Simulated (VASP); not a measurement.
# BaZrO3 (Pm-3m) in VASP: single point with PBEsol

Aim: the single point of BaZrO3 with PBEsol.

All numbers are computed with VASP 6.6.1; they aren't measurements. Logs are shortened: lines on timing, memory, paths and dates and some standing lists are left out, and cuts for length are marked.

### 1 The cell of the first run

The structure is cubic, space group Pm-3m (No. 221). The conventional cell has a = 4.181 Å, b = 4.181 Å, c = 4.181 Å, α = 90.00°, β = 90.00°, γ = 90.00°. Ba (site symmetry m-3m) has 12 O at 2.96 Å and 8 Zr at 3.62 Å within 3.9 Å. Within 2.8 Å of Zr (site symmetry m-3m) lie 6 O at 2.09 Å. Within 2.8 Å of O (site symmetry 4/mmm) lie 2 Zr at 2.09 Å.

### 2 Single point, PBEsol

The input, INCAR:

```
ALGO = Normal
EDIFF = 1E-6
ENCUT = 600
GGA = PS
GGA_COMPAT = False
ISIF = 2
ISMEAR = 0
LASPH = True
LCHARG = True
LELF = True
LREAL = False
LVHAR = True
LWAVE = False
NBANDS = 28
NELM = 120
PREC = Accurate
SIGMA = 0.02
```

The input, KPOINTS:

```
k-points
0
Gamma
  6 6 6
```

The input, POSCAR:

```
BaZrO3
1.0
    4.1807190589      0.0000000000      0.0000000000
    0.0000000000      4.1807190589      0.0000000000
    0.0000000000      0.0000000000      4.1807190589
Ba Zr O
1 1 3
Direct
    0.0000000000      0.0000000000      0.0000000000
    0.5000000000      0.5000000000      0.5000000000
    0.5000000000      0.5000000000      0.0000000000
    0.0000000000      0.5000000000      0.5000000000
    0.5000000000      0.0000000000      0.5000000000
```

Potentials or basis: VASP PAW PBE potentials, release 64 (Ba_sv, Zr_sv, O).

Started as:

```console
$ cat potpaw_PBE.64/Ba_sv/POTCAR potpaw_PBE.64/Zr_sv/POTCAR potpaw_PBE.64/O/POTCAR > POTCAR
$ mpirun -np 1 vasp_std > vasp.out
```

OUTCAR:

```text
EDIFF = 1E-6
   ENCUT = 600
   GGA = PS
   ISIF = 2
   ISMEAR = 0
   LASPH = True
   LREAL = False
   NELM = 120
   PREC = Accurate

 ion  position               nearest neighbor table
   1  0.000  0.000  0.000-   3 2.96   4 2.96   5 2.96   4 2.96   5 2.96   3 2.96   4 2.96   4 2.96
                             3 2.96   5 2.96   5 2.96   3 2.96   2 3.62   2 3.62   2 3.62   2 3.62
   2  0.500  0.500  0.500-   3 2.09   4 2.09   5 2.09   3 2.09   5 2.09   4 2.09   1 3.62   1 3.62
                             1 3.62   1 3.62   1 3.62   1 3.62   1 3.62   1 3.62
   3  0.500  0.500  0.000-   2 2.09   2 2.09   1 2.96   1 2.96   1 2.96   1 2.96
   4  0.000  0.500  0.500-   2 2.09   2 2.09   1 2.96   1 2.96   1 2.96   1 2.96
   5  0.500  0.000  0.500-   2 2.09   2 2.09   1 2.96   1 2.96   1 2.96   1 2.96

  LATTYP: Found a simple cubic cell.
 ALAT       =     4.1807190589

  Lattice vectors:

 A1 = (   4.1807190589,   0.0000000000,   0.0000000000)
 A2 = (   0.0000000000,   4.1807190589,   0.0000000000)
 A3 = (   0.0000000000,   0.0000000000,   4.1807190589)

Analysis of symmetry for initial positions (statically):
=====================================================================
 Subroutine PRICEL returns:
 Original cell was already a primitive cell.

 Routine SETGRP: Setting up the symmetry group for a
 simple cubic supercell.

 Subroutine GETGRP returns: Found 48 space group operations
 (whereof 48 operations were pure point group operations)
 out of a pool of 48 trial point group operations.

The static configuration has the point symmetry O_h .

Analysis of symmetry for dynamics (positions and initial velocities):
=====================================================================
 Subroutine PRICEL returns:
 Original cell was already a primitive cell.

 Routine SETGRP: Setting up the symmetry group for a
 simple cubic supercell.

 Subroutine GETGRP returns: Found 48 space group operations
 (whereof 48 operations were pure point group operations)
 out of a pool of 48 trial point group operations.

The dynamic configuration has the point symmetry O_h .

 Subroutine INISYM returns: Found 48 space group operations
 (whereof 48 operations are pure point group operations),
 and found     1 'primitive' translations

----------------------------------------------------------------------------------------

                                     Primitive cell

  volume of cell :      73.0723

  direct lattice vectors                    reciprocal lattice vectors
     4.180719059  0.000000000  0.000000000     0.239193303  0.000000000  0.000000000
     0.000000000  4.180719059  0.000000000     0.000000000  0.239193303  0.000000000
     0.000000000  0.000000000  4.180719059     0.000000000  0.000000000  0.239193303

  length of vectors
     4.180719059  4.180719059  4.180719059     0.239193303  0.239193303  0.239193303

  position of ions in fractional coordinates (direct lattice)
     0.000000000  0.000000000  0.000000000
     0.500000000  0.500000000  0.500000000
     0.500000000  0.500000000  0.000000000
     0.000000000  0.500000000  0.500000000
     0.500000000  0.000000000  0.500000000

  ion indices of the primitive-cell ions
   primitive index   ion index
                 1           1
                 2           2
                 3           3
                 4           4
                 5           5

----------------------------------------------------------------------------------------

 KPOINTS: k-points

Automatic generation of k-mesh.
 Grid dimensions read from file:
 generate k-points for:    6    6    6

 Generating k-lattice:

  Cartesian coordinates                     Fractional coordinates (reciprocal lattice)
     0.039865550  0.000000000  0.000000000     0.166666667  0.000000000  0.000000000
     0.000000000  0.039865550  0.000000000     0.000000000  0.166666667  0.000000000
     0.000000000  0.000000000  0.039865550     0.000000000  0.000000000  0.166666667

  Length of vectors
     0.039865550  0.039865550  0.039865550

  Shift w.r.t. Gamma in fractional coordinates (k-lattice)
     0.000000000  0.000000000  0.000000000

 Subroutine IBZKPT returns following result:
 ===========================================

 Found     20 irreducible k-points:

 Following reciprocal coordinates:
            Coordinates               Weight
  0.000000  0.000000  0.000000      1.000000
  0.166667  0.000000  0.000000      6.000000
  0.333333  0.000000  0.000000      6.000000
  0.500000  0.000000  0.000000      3.000000
  0.166667  0.166667  0.000000     12.000000
  0.333333  0.166667  0.000000     24.000000
[... 12 lines left out ...]
  0.500000  0.500000  0.333333      6.000000
  0.500000  0.500000  0.500000      1.000000
   k-points           NKPTS =     20   k-points in BZ     NKDIM =     20   number of bands    NBANDS=     28
   number of dos      NEDOS =    301   number of ions     NIONS =      5
   total plane-waves  NPLWV =  46656
   dimension x,y,z NGX =    36 NGY =   36 NGZ =   36
   dimension x,y,z NGXF=    72 NGYF=   72 NGZF=   72
   ions per type =               1   1   3
   NGX,Y,Z   is equivalent  to a cutoff of  14.32, 14.32, 14.32 a.u.
   NGXF,Y,Z  is equivalent  to a cutoff of  28.63, 28.63, 28.63 a.u.
 SYSTEM =  unknown system
   PREC   = accura    normal or accurate (medium, high low for compatibility)
   ISTART =      0    job   : 0-new  1-cont  2-samecut
   ICHARG =      2    charge: 1-file 2-atom 10-const
   ISPIN  =      1    spin polarized calculation?
   LNONCOLLINEAR =      F non collinear calculations
   LSORBIT =      F    spin-orbit coupling
   LASPH  =      T    aspherical Exc in radial PAW
   ENCUT  =  600.0 eV  44.10 Ry    6.64 a.u.   8.35  8.35  8.35*2*pi/ulx,y,z
   NELM   =    120;   NELMIN=  2; NELMDL= -5     # of ELM steps
   EDIFF  = 0.1E-05   stopping-criterion for ELM
   LREAL  =      F    real-space projection
   EDIFFG = 0.1E-04   stopping-criterion for IOM
   NSW    =      0    number of steps for IOM
   IBRION =     -1    ionic relax: 0-MD 1-quasi-New 2-CG
   NFREE  =      0    steps in history (QN), initial steepest desc. (CG)
   ISIF   =      2    stress and relaxation
   ISYM   =      2    0-nonsym 1-usesym 2-fastsym
   POTIM  = 0.5000    time-step for ionic-motion
   TEBEG  =    0.0;   TEEND  =   0.0 temperature during run
   PSTRESS=    0.0 pullay stress
   NELECT =      40.0000    total number of electrons
   NUPDOWN=      -1.0000    fix difference up-down
   EMIN   =  10.00;   EMAX   =-10.00  energy-range for DOS
   EFERMI =   0.00;   METHOD = LEGACY
   ISMEAR =     0;   SIGMA  =   0.02  broadening in eV -4-tet -1-fermi 0-gaus
   EFERMI_NEDOS =   21; number of points for ismear=-14 and -15
   IALGO  =     38    algorithm
   IMIX   =      4    mixing-type and parameters
     AMIX     =   0.40;   BMIX     =  1.00
     AMIX_MAG =   1.60;   BMIX_MAG =  1.00
  volume/ion in A,a.u.               =      14.61        98.62
  Fermi-wavevector in a.u.,A,eV,Ry     =   1.339195  2.530712 24.401280  1.793443
  Thomas-Fermi vector in A             =   2.467606
   LORBIT       =      0    0 simple, 1 ext, 2 COOP (PROOUT), +10 PAW based schemes
   GGA     = PS    functional components
   LHFCALC =     F    Hartree Fock is set to
   AEXX    =    0.0000 exact exchange contribution
   IVDW    =     0    specifies the selected vdW correction
   LEPSILON=     F    determine dielectric tensor
   LRPA    =     F    only Hartree local field effects (RPA)
 non-spin polarized calculation
 Gauss-broadening in eV      SIGMA  =   0.02
  energy-cutoff  :      600.00
  volume of cell :       73.07
 maximum number of plane-waves:      2469
 NGX is ok and might be reduce to    36
   NGX = 17   NGY = 17   NGZ = 17

 number of electron      40.0000005 magnetization

 Free energy of the ion-electron system (eV)
  ---------------------------------------------------
  ext. energy  EPLUGINS =         0.00000000
  ---------------------------------------------------
  free energy    TOTEN  =       -43.62714225 eV

  energy without entropy =      -43.62714225  energy(sigma->0) =      -43.62714225

 E-fermi :   3.9339     XC(G=0): -11.0601

 val. band max:        3.6875568892   @ k =   0.5000   0.5000   0.5000
 cond. band min:       6.8108308013   @ k =   0.0000   0.0000   0.0000
 fundamental gap:      3.1232739122
 Fermi energy:         3.9338907855

 k-point     1 :       0.0000    0.0000    0.0000
  band No.  band energies     occupation
      1     -43.1401      2.00000
      2     -21.5295      2.00000
      3     -21.3613      2.00000
      4     -21.3613      2.00000
      5     -21.3613      2.00000
      6     -12.6145      2.00000
[... 20 lines left out ...]
     27      11.2353      0.00000
     28      11.2353      0.00000

 k-point     2 :       0.1667    0.0000    0.0000
  band No.  band energies     occupation
      1     -43.1392      2.00000
      2     -21.6030      2.00000
      3     -21.3594      2.00000
      4     -21.3594      2.00000
      5     -21.3387      2.00000
      6     -12.6243      2.00000
[... 20 lines left out ...]
     27      11.2366      0.00000
     28      11.9084      0.00000

 k-point     3 :       0.3333    0.0000    0.0000
  band No.  band energies     occupation
      1     -43.1374      2.00000
      2     -21.7344      2.00000
      3     -21.3556      2.00000
      4     -21.3556      2.00000
      5     -21.3034      2.00000
      6     -12.7380      2.00000
[... 20 lines left out ...]
     27      11.2856      0.00000
     28      11.4819      0.00000

 k-point     4 :       0.5000    0.0000    0.0000
  band No.  band energies     occupation
      1     -43.1365      2.00000
      2     -21.7960      2.00000
      3     -21.3537      2.00000
      4     -21.3537      2.00000
      5     -21.2872      2.00000
      6     -12.8017      2.00000
[... 20 lines left out ...]
     27      11.2197      0.00000
     28      12.2299      0.00000

 k-point     5 :       0.1667    0.1667    0.0000
  band No.  band energies     occupation
      1     -43.1383      2.00000
      2     -21.6205      2.00000
      3     -21.4278      2.00000
      4     -21.3575      2.00000
      5     -21.3045      2.00000
      6     -12.5735      2.00000
[... 20 lines left out ...]
     27      11.6702      0.00000
     28      11.8320      0.00000

 k-point     6 :       0.3333    0.1667    0.0000
  band No.  band energies     occupation
      1     -43.1365      2.00000
      2     -21.7077      2.00000
      3     -21.4400      2.00000
      4     -21.3538      2.00000
      5     -21.3029      2.00000
      6     -12.6205      2.00000
[... 339 lines left out ...]
      5     -21.3715      2.00000
      6     -11.8082      2.00000
[... 20 lines left out ...]
     27      11.9914      0.00000
     28      11.9914      0.00000

 k-point    18 :       0.5000    0.3333    0.3333
  band No.  band energies     occupation
      1     -43.1313      2.00000
      2     -21.6288      2.00000
      3     -21.5482      2.00000
      4     -21.5460      2.00000
      5     -21.3929      2.00000
      6     -11.7468      2.00000
[... 20 lines left out ...]
     27      11.9658      0.00000
     28      12.6779      0.00000

 k-point    19 :       0.5000    0.5000    0.3333
  band No.  band energies     occupation
      1     -43.1304      2.00000
      2     -21.6096      2.00000
      3     -21.6096      2.00000
      4     -21.5447      2.00000
      5     -21.4006      2.00000
      6     -11.6456      2.00000
[... 20 lines left out ...]
     27      12.2368      0.00000
     28      13.0300      0.00000

 k-point    20 :       0.5000    0.5000    0.5000
  band No.  band energies     occupation
      1     -43.1295      2.00000
      2     -21.6069      2.00000
      3     -21.6069      2.00000
      4     -21.6069      2.00000
      5     -21.3909      2.00000
      6     -11.3479      2.00000
[... 20 lines left out ...]
     27      12.9037      0.00000
     28      12.9037      0.00000

------------------------ aborting loop because EDIFF is reached ----------------------------------------

  FORCE on cell =-STRESS in cart. coord.  units (eV):
  Direction    XX          YY          ZZ          XY          YZ          ZX
  --------------------------------------------------------------------------------------
  -------------------------------------------------------------------------------------
  Total        0.4693896      0.4693896      0.4693896      0.0000000      0.0000000     -0.0000000
  in kB       10.2917939     10.2917939     10.2917939      0.0000000      0.0000000     -0.0000000
  external PRESSURE =      10.2917939 kB  Pullay stress =       0.0000000 kB

 VOLUME and BASIS-vectors are now :
 -----------------------------------------------------------------------------
  energy-cutoff  :      600.00
  volume of cell :       73.07
      direct lattice vectors                 reciprocal lattice vectors
     4.180719059  0.000000000  0.000000000     0.239193303  0.000000000  0.000000000
     0.000000000  4.180719059  0.000000000     0.000000000  0.239193303  0.000000000
     0.000000000  0.000000000  4.180719059     0.000000000  0.000000000  0.239193303

 POSITION                                       TOTAL-FORCE (eV/Angst)
 -----------------------------------------------------------------------------------
      0.00000      0.00000      0.00000         0.000000      0.000000      0.000000
      2.09036      2.09036      2.09036         0.000000      0.000000      0.000000
      2.09036      2.09036      0.00000         0.000000      0.000000      0.000000
      0.00000      2.09036      2.09036         0.000000      0.000000      0.000000
      2.09036      0.00000      2.09036         0.000000      0.000000      0.000000
 -----------------------------------------------------------------------------------
    total drift:                                0.000000      0.000000      0.000000

  FREE ENERGIE OF THE ION-ELECTRON SYSTEM (eV)
  ---------------------------------------------------
  free  energy   TOTEN  =       -43.6271422479 eV

  energy  without entropy=      -43.6271422479  energy(sigma->0) =      -43.62714225
```

Run time: 97 s. Hardware: 1 thread of Intel Xeon 8259CL, shared host; peak memory 0.23 GiB.

What came out:

* Free energy: -43.6271 eV
* Pressure: 1.0 GPa
* Band gap on the k mesh: 3.12 eV (least direct gap 3.34 eV)

Caveat: the PAW data sets were made with another functional, which shifts forces and pressure a little; spin-orbit coupling is left out, which moves the levels of the heavy elements.
